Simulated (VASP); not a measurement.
Wanted: the native input for a VASP 6.6.1 run.

| Property | Result |
| --- | --- |
| Task | single point |
| Functional | PBEsol |
| Potentials or basis | VASP PAW PBE potentials, release 64 (Ra_sv, Cl) |
| Cutoff | 500 eV |
| k mesh | 4 × 4 × 4 |
| Occupations | gaussian, width 0.05 eV |
| Spin | no spin polarisation |
| Dipole correction | no |
| Further INCAR settings | ALGO = Normal; EDIFF = 1e-06; NBANDS = 19 |

The structure of RaCl2 lies in POSCAR:

```
RaCl2
1.0
    0.0000000000      3.9529244447      3.9529244447
    3.9529244447      0.0000000000      3.9529244447
    3.9529244447      3.9529244447      0.0000000000
Ra Cl
1 2
Direct
    0.0000000000      0.0000000000      0.0000000000
    0.2500000000      0.2500000000      0.2500000000
    0.7500000000      0.7500000000      0.7500000000
```

These files were run (other wordings do the same):

INCAR

```
SYSTEM = RaCl2
ALGO = Normal
EDIFF = 1E-6
ENCUT = 500
GGA = PS
GGA_COMPAT = .FALSE.
ISIF = 2
ISMEAR = 0
LASPH = .TRUE.
LCHARG = .TRUE.
LELF = .TRUE.
LREAL = .FALSE.
LVHAR = .TRUE.
LWAVE = .FALSE.
NBANDS = 19
NELM = 120
PREC = Accurate
SIGMA = 0.05
```

KPOINTS

```
k-points
0
G
  4 4 4
  0 0 0
```

Potentials or basis: VASP PAW PBE potentials, release 64 (Ra_sv, Cl).

The run is started by

```console
$ cat potpaw_PBE.64/Ra_sv/POTCAR potpaw_PBE.64/Cl/POTCAR > POTCAR
$ mpirun -np 1 vasp_std > vasp.out
```

Results of the run:

| Quantity | Value |
| --- | --- |
| Pressure | -3.9 GPa |
| Band gap on the k mesh | 4.53 eV (least direct gap 4.61 eV) |

Caveat: the cell stands under tension; the PAW data sets were made with another functional, which shifts forces and pressure a little; spin-orbit coupling is left out, which moves the levels of the heavy elements.

Run time: 69 s on 1 thread of Intel Xeon 8259CL (shared host), peak memory 0.25 GiB.
